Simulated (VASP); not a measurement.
# Mn (P6_3/mmc) in VASP: notebook

Runs on Mn. Level: PBE. Tasks: relaxation of shape and atoms at fixed volume.

Everything below comes from runs of VASP 6.6.1. Logs are shortened: lines on timing, memory, paths and dates and some standing lists are left out, and cuts for length are marked.

## (1) The cell of the first run

It takes space group P6_3/mmc (No. 194, hexagonal). Conventional cell: a = 2.070 Å, b = 2.070 Å, c = 3.348 Å, α = 90.00°, β = 90.00°, γ = 120.00°. Within 2.7 Å of Mn (site symmetry -6m2) lie 12 Mn at 2.06 to 2.07 Å.

This isn't the form of Mn at room conditions, which is a 58-atom cubic cell.

## (2) Relaxation of shape and atoms at fixed volume, PBE

File INCAR:

```
SYSTEM = Mn
  ALGO = Normal
  EDIFF = 1E-7
  EDIFFG = -0.005
  ENCUT = 600
  GGA = PE
  IBRION = 2
  ISIF = 4
  ISMEAR = -1
  LASPH = .TRUE.
  LCHARG = .FALSE.
  LREAL = .FALSE.
  LWAVE = .FALSE.
  NELM = 60
  NSW = 50
  PREC = Accurate
  SIGMA = 0.05
```

File KPOINTS:

```
k-points
0
G
  17 17 9
  0 0 0
```

File POSCAR:

```
Mn
1.0
    2.0695505549      0.0000000000      0.0000000000
   -1.0347752775      1.7922833550      0.0000000000
    0.0000000000      0.0000000000      3.3481016902
Mn
2
Direct
    0.3333333333      0.6666666667      0.2500000000
    0.6666666667      0.3333333333      0.7500000000
```

Potentials or basis: VASP PAW PBE potentials, release 64 (Mn_pv).

Started as:

```console
$ cat potpaw_PBE.64/Mn_pv/POTCAR > POTCAR
$ mpirun -np 1 vasp_std > vasp.out
```

OUTCAR:

```text
SYSTEM = Mn
   EDIFF = 1E-7
   EDIFFG = -0.005
   ENCUT = 600
   GGA = PE
   IBRION = 2
   ISIF = 4
   ISMEAR = -1
   LASPH = .TRUE.
   LREAL = .FALSE.
   NELM = 60
   NSW = 50
   PREC = Accurate

 ion  position               nearest neighbor table
   1  0.333  0.667  0.250-   2 2.06   2 2.06   2 2.06   2 2.06   2 2.06   2 2.06   2 2.92   2 2.92
                             2 2.92   2 2.92   2 2.92   2 2.92
   2  0.667  0.333  0.750-   1 2.06   1 2.06   1 2.06   1 2.06   1 2.06   1 2.06   1 2.92   1 2.92
                             1 2.92   1 2.92   1 2.92   1 2.92

  LATTYP: Found a hexagonal cell.
 ALAT       =     2.0695505549
 C/A-ratio  =     1.6177916902

  Lattice vectors:

 A1 = (   2.0695505549,   0.0000000000,   0.0000000000)
 A2 = (  -1.0347752775,   1.7922833550,   0.0000000000)
 A3 = (   0.0000000000,   0.0000000000,   3.3481016902)

Analysis of symmetry for initial positions (statically):
=====================================================================
 Subroutine PRICEL returns:
 Original cell was already a primitive cell.

 Routine SETGRP: Setting up the symmetry group for a
 hexagonal supercell.

 Subroutine GETGRP returns: Found 24 space group operations
 (whereof 12 operations were pure point group operations)
 out of a pool of 24 trial point group operations.

The static configuration has the point symmetry D_3d.
 The point group associated with its full space group is D_6h.

Analysis of symmetry for dynamics (positions and initial velocities):
=====================================================================
 Subroutine PRICEL returns:
 Original cell was already a primitive cell.

 Routine SETGRP: Setting up the symmetry group for a
 hexagonal supercell.

 Subroutine GETGRP returns: Found 24 space group operations
 (whereof 12 operations were pure point group operations)
 out of a pool of 24 trial point group operations.

The dynamic configuration has the point symmetry D_3d.
 The point group associated with its full space group is D_6h.

 Subroutine INISYM returns: Found 24 space group operations
 (whereof 12 operations are pure point group operations),
 and found     1 'primitive' translations

----------------------------------------------------------------------------------------

                                     Primitive cell

  volume of cell :      12.4188

  direct lattice vectors                    reciprocal lattice vectors
     2.069550555  0.000000000  0.000000000     0.483196701  0.278973745  0.000000000
    -1.034775278  1.792283355  0.000000000     0.000000000  0.557947490  0.000000000
     0.000000000  0.000000000  3.348101690     0.000000000  0.000000000  0.298676711

  length of vectors
     2.069550555  2.069550555  3.348101690     0.557947490  0.557947490  0.298676711

  position of ions in fractional coordinates (direct lattice)
     0.333333333  0.666666667  0.250000000
     0.666666667  0.333333333  0.750000000

  ion indices of the primitive-cell ions
   primitive index   ion index
                 1           1
                 2           2

----------------------------------------------------------------------------------------

 KPOINTS: k-points

Automatic generation of k-mesh.
 Grid dimensions read from file:
 generate k-points for:   17   17    9

 Generating k-lattice:

  Cartesian coordinates                     Fractional coordinates (reciprocal lattice)
     0.028423335  0.016410220  0.000000000     0.058823529  0.000000000  0.000000000
     0.000000000  0.032820441  0.000000000     0.000000000  0.058823529  0.000000000
     0.000000000  0.000000000  0.033186301     0.000000000  0.000000000  0.111111111

  Length of vectors
     0.032820441  0.032820441  0.033186301

  Shift w.r.t. Gamma in fractional coordinates (k-lattice)
     0.000000000  0.000000000  0.000000000

 Subroutine IBZKPT returns following result:
 ===========================================

 Found    165 irreducible k-points:

 Following reciprocal coordinates:
            Coordinates               Weight
  0.000000  0.000000  0.000000      1.000000
  0.058824  0.000000  0.000000      6.000000
  0.117647  0.000000  0.000000      6.000000
  0.176471  0.000000  0.000000      6.000000
  0.235294  0.000000  0.000000      6.000000
  0.294118  0.000000  0.000000      6.000000
[... 16 lines left out ...]
  0.411765  0.117647  0.000000     12.000000
  0.176471  0.176471  0.000000      6.000000
 [... further k-points ...]
   k-points           NKPTS =    165   k-points in BZ     NKDIM =    165   number of bands    NBANDS=     17
   number of dos      NEDOS =    301   number of ions     NIONS =      2
   total plane-waves  NPLWV =   9072
   dimension x,y,z NGX =    18 NGY =   18 NGZ =   28
   dimension x,y,z NGXF=    36 NGYF=   36 NGZF=   56
   ions per type =               2
   NGX,Y,Z   is equivalent  to a cutoff of  14.46, 14.46, 13.90 a.u.
   NGXF,Y,Z  is equivalent  to a cutoff of  28.92, 28.92, 27.81 a.u.
 SYSTEM =  Mn
   PREC   = accura    normal or accurate (medium, high low for compatibility)
   ISTART =      0    job   : 0-new  1-cont  2-samecut
   ICHARG =      2    charge: 1-file 2-atom 10-const
   ISPIN  =      1    spin polarized calculation?
   LNONCOLLINEAR =      F non collinear calculations
   LSORBIT =      F    spin-orbit coupling
   LASPH  =      T    aspherical Exc in radial PAW
   ENCUT  =  600.0 eV  44.10 Ry    6.64 a.u.   4.13  4.13  6.69*2*pi/ulx,y,z
   NELM   =     60;   NELMIN=  2; NELMDL= -5     # of ELM steps
   EDIFF  = 0.1E-06   stopping-criterion for ELM
   LREAL  =      F    real-space projection
   EDIFFG = -.5E-02   stopping-criterion for IOM
   NSW    =     50    number of steps for IOM
   IBRION =      2    ionic relax: 0-MD 1-quasi-New 2-CG
   NFREE  =      1    steps in history (QN), initial steepest desc. (CG)
   ISIF   =      4    stress and relaxation
   ISYM   =      2    0-nonsym 1-usesym 2-fastsym
   POTIM  = 0.5000    time-step for ionic-motion
   TEBEG  =    0.0;   TEEND  =   0.0 temperature during run
   PSTRESS=    0.0 pullay stress
   NELECT =      26.0000    total number of electrons
   NUPDOWN=      -1.0000    fix difference up-down
   EMIN   =  10.00;   EMAX   =-10.00  energy-range for DOS
   EFERMI =   0.00;   METHOD = LEGACY
   ISMEAR =    -1;   SIGMA  =   0.05  broadening in eV -4-tet -1-fermi 0-gaus
   EFERMI_NEDOS =   21; number of points for ismear=-14 and -15
   IALGO  =     38    algorithm
   IMIX   =      4    mixing-type and parameters
     AMIX     =   0.40;   BMIX     =  1.00
     AMIX_MAG =   1.60;   BMIX_MAG =  1.00
  volume/ion in A,a.u.               =       6.21        41.90
  Fermi-wavevector in a.u.,A,eV,Ry     =   2.094300  3.957653 59.676394  4.386091
  Thomas-Fermi vector in A             =   3.085839
   LORBIT       =      0    0 simple, 1 ext, 2 COOP (PROOUT), +10 PAW based schemes
   GGA     = PE    functional components
   LHFCALC =     F    Hartree Fock is set to
   AEXX    =    0.0000 exact exchange contribution
   IVDW    =     0    specifies the selected vdW correction
   LEPSILON=     F    determine dielectric tensor
   LRPA    =     F    only Hartree local field effects (RPA)
 conjugate gradient relaxation of ions
 non-spin polarized calculation
  energy-cutoff  :      600.00
  volume of cell :       12.42
 maximum number of plane-waves:       428
 NGX is ok and might be reduce to    18
   NGX =  9   NGY =  9   NGZ = 13

--------------------------------------- Ionic step        1  -------------------------------------------

 number of electron      26.0000018 magnetization

 Free energy of the ion-electron system (eV)
  ---------------------------------------------------
  ext. energy  EPLUGINS =         0.00000000
  ---------------------------------------------------
  free energy    TOTEN  =        -9.26450945 eV

  energy without entropy =       -9.25309565  energy(sigma->0) =       -9.25880255

------------------------ aborting loop because EDIFF is reached ----------------------------------------

  FORCE on cell =-STRESS in cart. coord.  units (eV):
  Direction    XX          YY          ZZ          XY          YZ          ZX
  --------------------------------------------------------------------------------------
  -------------------------------------------------------------------------------------
  Total       38.5972104     38.5972104     37.9218931     -0.0000000      0.0000000      0.0000000
  in kB     4979.4932482   4979.4932484   4892.3693906     -0.0000001      0.0000000      0.0000000
  external PRESSURE =    4950.4519624 kB  Pullay stress =       0.0000000 kB
[... 57 lines left out ...]
  energy  without entropy=       -9.2488910986  energy(sigma->0) =       -9.25452767

--------------------------------------- Ionic step        3  -------------------------------------------

 number of electron      26.0000022 magnetization

 Free energy of the ion-electron system (eV)
  ---------------------------------------------------
  ext. energy  EPLUGINS =         0.00000000
  ---------------------------------------------------
  free energy    TOTEN  =        -9.26564749 eV

  energy without entropy =       -9.25438154  energy(sigma->0) =       -9.26001452

 E-fermi :  20.4678     XC(G=0): -17.6636

 val. band max:       20.4599491872   @ k =   0.2941   0.1176   0.3333
 cond. band min:      20.4729831645   @ k =   0.3529   0.2353   0.4444
 fundamental gap:      0.0130339774
 Fermi energy:        20.4677558830

 k-point     1 :       0.0000    0.0000    0.0000
  band No.  band energies     occupation
      1     -30.2574      2.00000
      2     -26.7526      2.00000
      3     -26.7526      2.00000
      4     -26.2555      2.00000
      5     -26.2555      2.00000
      6     -26.1945      2.00000
[... 9 lines left out ...]
     16      23.6178      0.00000
     17      23.6178      0.00000
[... 443 lines left out ...]
      1     -29.2178      2.00000
      2     -28.4529      2.00000
      3     -28.4211      2.00000
      4     -27.3184      2.00000
      5     -26.8007      2.00000
      6     -26.6545      2.00000
[... 9 lines left out ...]
     16      23.8541      0.00000
     17      24.1289      0.00000

 [... further k-points ...]

------------------------ aborting loop because EDIFF is reached ----------------------------------------

  FORCE on cell =-STRESS in cart. coord.  units (eV):
  Direction    XX          YY          ZZ          XY          YZ          ZX
  --------------------------------------------------------------------------------------
  -------------------------------------------------------------------------------------
  Total       38.3699409     38.3699409     38.3648963     -0.0000000      0.0000000      0.0000000
  in kB     4950.1728156   4950.1728160   4949.5220066     -0.0000002      0.0000000      0.0000000
  external PRESSURE =    4949.9558794 kB  Pullay stress =       0.0000000 kB
[... 17 lines left out ...]
  FREE ENERGIE OF THE ION-ELECTRON SYSTEM (eV)
  ---------------------------------------------------
  free  energy   TOTEN  =        -9.2656474873 eV

  energy  without entropy=       -9.2543815433  energy(sigma->0) =       -9.26001452

 reached required accuracy - stopping structural energy minimisation
```

Run time: 76 s. Hardware: 1 thread of AMD EPYC 7R13 (Zen 3), shared host; peak memory 0.12 GiB.

Results:

* Free energy: -9.2656 eV
* Energy gained by relaxing: 0.6 meV/atom
* Ionic steps: 3
* Pressure after relaxing: 495.0 GPa
* Band gap on the k mesh: zero (bands 13 and 14 overlap by 4.17 eV)

Step by step:
```csv
step,energy change (eV),largest force (eV/Å),pressure (GPa),volume (Å³)
1,0.0000,0.0000,495.05,12.42
2,0.0043,0.0000,495.18,12.42
3,-0.0011,0.0000,495.00,12.42
```

Final structure:
```cif
data_structure
_symmetry_space_group_name_H-M 'P 1'
_symmetry_Int_Tables_number 1
_cell_length_a 2.0730
_cell_length_b 2.0730
_cell_length_c 3.3369
_cell_angle_alpha 90.000
_cell_angle_beta 90.000
_cell_angle_gamma 120.000
_cell_volume 12.42
loop_
_atom_site_label
_atom_site_type_symbol
_atom_site_fract_x
_atom_site_fract_y
_atom_site_fract_z
_atom_site_occupancy
Mn1 Mn 0.33333 0.66667 0.25000 1
Mn2 Mn 0.66667 0.33333 0.75000 1
```

Levels at points of the mesh, in eV from the Fermi level:
| k point | band 11 | band 12 | band 13 | band 14 | band 15 | band 16 |
| --- | --- | --- | --- | --- | --- | --- |
| (0.00, 0.00, 0.00) | -2.34 | -1.32 | -1.32 | -0.27 | -0.27 | 3.15 |

Caveat: atoms lie so close that the PAW spheres overlap strongly, which falsifies energies and pressures; the run has no spin polarisation. Spin polarisation is off, so any magnetic state and its effect on volume and gap are missing.

## (3) Relaxation of shape and atoms at fixed volume, PBE

This run uses another cell than the first one, of 7.28 Å³/atom.

File INCAR:

```
SYSTEM = Mn
PREC = Accurate
ENCUT = 600
EDIFF = 1E-6
ISMEAR = -1
SIGMA = 0.05
LREAL = .FALSE.
LASPH = .TRUE.
NELM = 80
ALGO = Normal
ISIF = 4
LWAVE = .FALSE.
LCHARG = .FALSE.
GGA = PE
IBRION = 2
NSW = 50
EDIFFG = -0.005
```

File KPOINTS:

```
regular mesh
0
G
  17 17 9
  0 0 0
```

File POSCAR:

```
Mn
1.0
    2.1822425165      0.0000000000      0.0000000000
   -1.0911212582      1.8898774565      0.0000000000
    0.0000000000      0.0000000000      3.5304138092
Mn
2
Direct
    0.3333333333      0.6666666667      0.2500000000
    0.6666666667      0.3333333333      0.7500000000
```

Potentials or basis: VASP PAW PBE potentials, release 64 (Mn_pv).

Started as:

```console
$ cat potpaw_PBE.64/Mn_pv/POTCAR > POTCAR
$ mpirun -np 1 vasp_std > vasp.out
```

Wall time 59 s (1 thread of AMD EPYC 7R13 (Zen 3), shared host); peak memory 0.13 GiB.

The run converged. Its results:

```yaml
Free_energy: -14.0818 eV
Energy_gained_by_relaxing: 0.1 meV/atom
Ionic_steps: 3
Pressure_after_relaxing: 251.4 GPa
Band_gap_on_the_k_mesh: zero (bands 13 and 14 overlap by 3.42 eV)
```

The path:
| step | energy change (eV) | largest force (eV/Å) | pressure (GPa) | volume (Å³) |
| --- | --- | --- | --- | --- |
| 1 | 0.0000 | 0.0000 | 251.57 | 14.56 |
| 2 | 0.0001 | 0.0000 | 251.40 | 14.56 |
| 3 | -0.0002 | 0.0000 | 251.44 | 14.56 |

Final structure:
```cif
data_structure
_symmetry_space_group_name_H-M 'P 1'
_symmetry_Int_Tables_number 1
_cell_length_a 2.1842
_cell_length_b 2.1842
_cell_length_c 3.5241
_cell_angle_alpha 90.000
_cell_angle_beta 90.000
_cell_angle_gamma 120.000
_cell_volume 14.56
loop_
_atom_site_label
_atom_site_type_symbol
_atom_site_fract_x
_atom_site_fract_y
_atom_site_fract_z
_atom_site_occupancy
Mn1 Mn 0.33333 0.66667 0.25000 1
Mn2 Mn 0.66667 0.33333 0.75000 1
```

Levels at points of the mesh, in eV from the Fermi level:
```
           k point  band 9  band 10  band 11  band 12  band 13  band 14  band 15  band 16  band 17
(0.00, 0.00, 0.00)   -1.81    -1.81    -1.77    -0.94    -0.94    -0.07    -0.07     2.08     2.66
```

Caveat: the run has no spin polarisation.

## (4) Relaxation of shape and atoms at fixed volume, PBE

This run uses another cell than the first one, of 8.35 Å³/atom.

File INCAR:

```
PREC = Accurate
ENCUT = 600
EDIFF = 1E-7
ISMEAR = -1
SIGMA = 0.05
LREAL = F
LASPH = T
NELM = 80
ALGO = Normal
ISIF = 4
LWAVE = F
LCHARG = F
GGA = PE
IBRION = 2
NSW = 50
EDIFFG = -0.005
```

File KPOINTS:

```
Automatic mesh
0
Gamma
  17 17 9
```

File POSCAR:

```
Mn
1.0
    2.2843619073      0.0000000000      0.0000000000
   -1.1421809536      1.9783154432      0.0000000000
    0.0000000000      0.0000000000      3.6956217110
Mn
2
Direct
    0.3333333333      0.6666666667      0.2500000000
    0.6666666667      0.3333333333      0.7500000000
```

Started as:

```console
$ cat potpaw_PBE.64/Mn_pv/POTCAR > POTCAR
$ mpirun -np 1 vasp_std > vasp.out
```

Wall time 73 s (1 thread of AMD EPYC 7R13 (Zen 3), shared host); peak memory 0.13 GiB.

Results (log left out):

```yaml
Free_energy: -16.4824 eV
Energy_gained_by_relaxing: 0.0 meV/atom
Ionic_steps: 3
Pressure_after_relaxing: 120.4 GPa
Band_gap_on_the_k_mesh: zero (bands 13 and 14 overlap by 2.81 eV)
```

Final structure:
```cif
data_structure
_symmetry_space_group_name_H-M 'P 1'
_symmetry_Int_Tables_number 1
_cell_length_a 2.2857
_cell_length_b 2.2857
_cell_length_c 3.6914
_cell_angle_alpha 90.000
_cell_angle_beta 90.000
_cell_angle_gamma 120.000
_cell_volume 16.70
loop_
_atom_site_label
_atom_site_type_symbol
_atom_site_fract_x
_atom_site_fract_y
_atom_site_fract_z
_atom_site_occupancy
Mn1 Mn 0.33333 0.66667 0.25000 1
Mn2 Mn 0.66667 0.33333 0.75000 1
```

Levels at points of the mesh, in eV from the Fermi level:
```
           k point  band 10  band 11  band 12  band 13  band 14  band 15  band 16  band 17
(0.00, 0.00, 0.00)    -1.43    -1.41    -0.73    -0.73     0.00     0.00     1.41     2.25
```

Caveat: the run has no spin polarisation.

## (5) Relaxation of shape and atoms at fixed volume, PBE

This run uses another cell than the first one, of 9.42 Å³/atom.

File INCAR:

```
SYSTEM = Mn
ALGO = Normal
EDIFF = 1E-6
EDIFFG = -0.005
ENCUT = 600
GGA = PE
IBRION = 2
ISIF = 4
ISMEAR = -1
LASPH = .True.
LCHARG = .False.
LREAL = .False.
LWAVE = .False.
NELM = 60
NSW = 50
PREC = Accurate
SIGMA = 0.05
```

File KPOINTS:

```
k-points
0
Gamma
  17 17 9
  0 0 0
```

File POSCAR:

```
Mn
1.0
    2.3780862362      0.0000000000      0.0000000000
   -1.1890431181      2.0594830930      0.0000000000
    0.0000000000      0.0000000000      3.8472481515
Mn
2
Direct
    0.3333333333      0.6666666667      0.2500000000
    0.6666666667      0.3333333333      0.7500000000
```

Started as:

```console
$ cat potpaw_PBE.64/Mn_pv/POTCAR > POTCAR
$ mpirun -np 1 vasp_std > vasp.out
```

Wall time 63 s (1 thread of AMD EPYC 7R13 (Zen 3), shared host); peak memory 0.14 GiB.

The run converged. Its results:

```yaml
Free_energy: -17.5601 eV
Energy_gained_by_relaxing: 0.0 meV/atom
Ionic_steps: 3
Pressure_after_relaxing: 47.5 GPa
Band_gap_on_the_k_mesh: zero (bands 13 and 14 overlap by 2.36 eV)
```

Final structure:
```
Mn
1.0
     2.37900    0.00000    0.00000
    -1.18950    2.06027    0.00000
     0.00000    0.00000    3.84430
Mn
2
Direct
  0.33333 0.66667 0.25000
  0.66667 0.33333 0.75000
```

Levels at points of the mesh, in eV from the Fermi level:
```
           k point  band 10  band 11  band 12  band 13  band 14  band 15  band 16  band 17
(0.00, 0.00, 0.00)    -1.17    -1.17    -0.58    -0.58     0.04     0.04     1.02     1.93
```

Caveat: the run has no spin polarisation. Spin polarisation is off, so any magnetic state and its effect on volume and gap are missing.

## (6) Overview

```csv
cell,gap on the mesh (eV),pressure (GPa)
"relaxed from a = 2.070, b = 2.070, c = 3.348 Å, angles 90.0, 90.0, 120.0°, 2 atoms",none,495.0
"relaxed from a = 2.182, b = 2.182, c = 3.530 Å, angles 90.0, 90.0, 120.0°, 2 atoms",none,251.4
"relaxed from a = 2.284, b = 2.284, c = 3.696 Å, angles 90.0, 90.0, 120.0°, 2 atoms",none,120.4
"relaxed from a = 2.378, b = 2.378, c = 3.847 Å, angles 90.0, 90.0, 120.0°, 2 atoms",none,47.5
```

Alike in all rows: task relaxation of shape and atoms at fixed volume; level PBE; potentials or basis VASP PAW PBE potentials, release 64 (Mn_pv); no spin polarisation; k mesh 17 × 17 × 9; cutoff (eV) 600; smearing fermi-dirac 0.05 eV.

Caveats: the run has no spin polarisation; atoms lie so close that the PAW spheres overlap strongly, which falsifies energies and pressures (at least some runs).

Total energies depend on the potentials used, so only differences within one code and one set of settings carry meaning.
